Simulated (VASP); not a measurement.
Write the native input for VASP 6.6.1 that does the following.

- Task: single point
- Functional: PBE
- Potentials or basis: VASP PAW PBE potentials, release 64 (Tm_3, I), 4f in core
- Cutoff: 500 eV
- k mesh: 4 × 4 × 4
- Occupations: gaussian, width 0.1 eV
- Spin: no spin polarisation
- Dipole correction: no
- Further INCAR settings: ALGO = Normal; EDIFF = 1e-06; NBANDS = 28

The structure of Tm2I3 lies in POSCAR:

```
Tm2I3
1.0
    5.6968726300      0.0000000000      0.0000000000
    0.0000000000      5.6968726300      0.0000000000
    0.0000000000      0.0000000000      5.6968726300
Tm I
2 3
Direct
    0.5000000000      0.5000000000      0.5000000000
    0.0000000000      0.0000000000      0.0000000000
    0.5000000000      0.0000000000      0.0000000000
    0.0000000000      0.5000000000      0.0000000000
    0.0000000000      0.0000000000      0.5000000000
```

The cell was generated, and may not be a known phase.

One way to write it, as run:

INCAR

```
SYSTEM = Tm2I3
PREC     = Accurate       ! precision mode
ENCUT    = 500            ! plane-wave cutoff, eV
EDIFF    = 1E-6           ! SCF threshold, eV
ISMEAR   = 0              ! smearing method
SIGMA    = 0.1            ! smearing width, eV
LREAL    = .FALSE.        ! projectors in reciprocal space
LASPH    = .TRUE.         ! aspherical terms in the spheres
NELM     = 200            ! most SCF steps
ALGO     = Normal         ! electronic algorithm
ISIF     = 2              ! what is computed and relaxed
LWAVE    = .FALSE.        ! write WAVECAR
LCHARG   = .TRUE.         ! write CHGCAR
GGA      = PE             ! functional
LELF     = .TRUE.         ! ELF
LVHAR    = .TRUE.       
NBANDS   = 28             ! bands
GGA_COMPAT= .FALSE.      
LMAXMIX  = 6              ! l up to which the mixer works
```

KPOINTS

```
regular mesh
0
G
  4 4 4
  0 0 0
```

Potentials or basis: VASP PAW PBE potentials, release 64 (Tm_3, I), 4f in core.

Launch:

```console
$ cat potpaw_PBE.64/Tm_3/POTCAR potpaw_PBE.64/I/POTCAR > POTCAR
$ mpirun -np 1 vasp_std > vasp.out
```

It gave:

The pressure is 4.0 GPa. The band gap on the k mesh is zero (an odd number of electrons rules out a gap without spin polarisation).

Caveat: the cell stands under pressure; spin-orbit coupling is left out, which moves the levels of the heavy elements; the 4f electrons are frozen in the core, so they carry no moment and show no levels; an odd number of electrons without spin polarisation forces a metal; a magnetic or distorted state may lie lower; the run has no spin polarisation.

Run time: 33 s on 1 thread of Intel(R) Xeon(R) 6975P-C (Granite Rapids), on a shared host, peak memory 0.26 GiB.
